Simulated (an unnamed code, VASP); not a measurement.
One calculation of Cu, two programs

```
CELL_PARAMETERS angstrom
3.99843 0.00000 0.00000
-1.99921 3.46274 0.00000
0.00000 0.00000 2.40040
ATOMIC_POSITIONS crystal
Cu 0.00000 0.00000 0.00000
Cu 0.33333 0.66667 0.50000
Cu 0.66667 0.33333 0.50000
```

Alike in both runs: functional LDA; k mesh 9 × 9 × 13; occupations fermi-dirac, width 0.1 eV; no spin polarisation.

The unnamed code relaxed the structure, and its values are those at the end. VASP's run is a single point on that final structure, the one shown.

|  | VASP | unnamed code |
| --- | --- | --- |
| version | VASP 6.6.1 | unnamed code |
| potentials or method | VASP PAW LDA potentials, release 64 (Cu), cutoff 520 eV | plane waves (420 eV) with PAW, scalar-relativistic |
| valence electrons in the cell | 33 | 57 |

VASP gave:

| Item | Value |
| --- | --- |
| pressure (GPa) | 1.1 |

Problem. What did the unnamed code give for the same quantities?

Solution. Pressure (GPa): 0.0.

LDA's correlation is that of Perdew and Zunger in VASP and of Perdew and Wang (1992) in the unnamed code. VASP's potentials hold 33 valence electrons a cell and the unnamed code's 57, so a difference there can come from the potentials and not from the codes.

Time and hardware:

- unnamed code: 14 s of wall time on 2 threads of an Arm Neoverse V2.

Each run was timed once on a host shared with other jobs, which can slow it. The unnamed code's time covers its whole relaxation, of 6 steps. The unnamed code was a development build. These times show the scale of the cost.
